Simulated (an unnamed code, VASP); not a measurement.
# AlP in VASP and in the unnamed code

```
CELL_PARAMETERS angstrom
3.80800 0.00000 0.00000
-1.90400 3.29782 0.00000
0.00000 0.00000 28.00000
ATOMIC_POSITIONS crystal
Al 0.33333 0.66667 0.51786
P 0.66667 0.33333 0.48214
```

Alike in both runs: task single point; functional PBE; dispersion D3(BJ); k mesh 9 × 9 × 1; occupations gaussian, width 0.02 eV; no spin polarisation.

|  | VASP | unnamed code |
| --- | --- | --- |
| version | VASP 6.6.1 | unnamed code |
| potentials or method | VASP PAW PBE potentials, release 64 (Al, P), cutoff 400 eV | scalar-relativistic, plane waves, PAW |
| valence electrons in the cell | 8 | 8 |

|  | VASP | unnamed code | unnamed code less VASP |
| --- | --- | --- | --- |
| gap on the k mesh at the Fermi level (eV) | 0.73 | 0.74 | +0.012 |
| least direct gap on the mesh (eV) | 0.84 | 0.84 | +0.007 |
| rms of the force components (eV/Å) | 1.336 | 1.328 | -0.0075 |

Atom by atom the forces differ by 0.007 eV/Å (rms over components).

Cost of the runs:

|  | VASP | unnamed code |
| --- | --- | --- |
| wall time | not given | 3.6 s |
| run on | 1 core | 1 thread |
| processor | Intel Xeon Platinum 8259CL (Skylake/Cascade Lake) | Intel Xeon 6975P-C (Granite Rapids) |
| launch command | `mpirun -np 1 vasp_std > vasp.out` | `dft run input.yaml --threads 1 --pin off --max-ram 3072MiB --backend cpu --events-out ev --progress --plain --runs-dir out` |

Each time is that of a single run on a host shared with other jobs, which can slow it. A time includes anything else that the run computed. The unnamed code was a development build. These times show the scale of the cost.
